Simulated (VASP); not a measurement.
TmTaSe4: single point with PBE

The system is TmTaSe4.

```xyz
6
Lattice="0.0000 4.1845 4.1845 4.1845 0.0000 4.1845 4.1845 4.1845 0.0000" Properties=species:S:1:pos:R:3 pbc="T T T"
Tm    4.1845    4.1845    4.1845
Ta    2.0923    2.0923    2.0923
Se    0.9677    0.9677    0.9677
Se    3.2169    3.2169    0.9677
Se    3.2169    0.9677    3.2169
Se    0.9677    3.2169    3.2169
```

The cell was built from a structure type or drawn by symmetry, and may not be a known phase.

- Program: VASP 6.6.1
- Task: single point
- Functional: PBE
- Potentials or basis: VASP PAW PBE potentials, release 64 (Tm_3, Ta_pv, Se), 4f in core
- Cutoff: 500 eV
- k mesh: 4 × 4 × 4
- Occupations: gaussian, width 0.1 eV
- Spin: no spin polarisation

```yaml
Pressure: 63.2 GPa
Largest_force: 16.774 eV/Å
Band_gap_on_the_k_mesh: zero (bands 22 and 23 overlap by 0.01 eV)
```

Forces on the atoms (eV/Å):
```
Tm   0.000  0.000  0.000
Ta   0.000  0.000  0.000
Se  -9.684 -9.684 -9.684
Se   9.684  9.684 -9.684
Se   9.684 -9.684  9.684
Se  -9.684  9.684  9.684
```

Levels at points of the mesh, in eV from the Fermi level:
```
           k point  band 19  band 20  band 21  band 22  band 23  band 24  band 25  band 26
(0.00, 0.00, 0.00)    -2.72    -0.93    -0.01    -0.01    -0.01     0.81     0.81     1.30
(0.50, 0.00, 0.00)    -1.90    -1.26    -1.26    -0.06     0.04     1.12     1.12     1.32
(0.50, 0.50, 0.00)    -2.31    -2.31    -0.20    -0.20     0.51     1.00     1.09     1.09
```

Wall time 38 s on 1 thread of Intel(R) Xeon(R) 6975P-C (Granite Rapids), with other jobs on the host, peak memory 0.33 GiB.

Caveat: the cell stands under pressure; spin-orbit coupling is left out, which moves the levels of the heavy elements; the 4f electrons are frozen in the core, so they carry no moment and show no levels; the run has no spin polarisation; forces of over 1 eV/Å act on the atoms, so gaps and moduli don't describe the material at rest. With open d or f shells a metallic result of PBE can be an artefact of self-interaction; +U or a hybrid may open a gap.
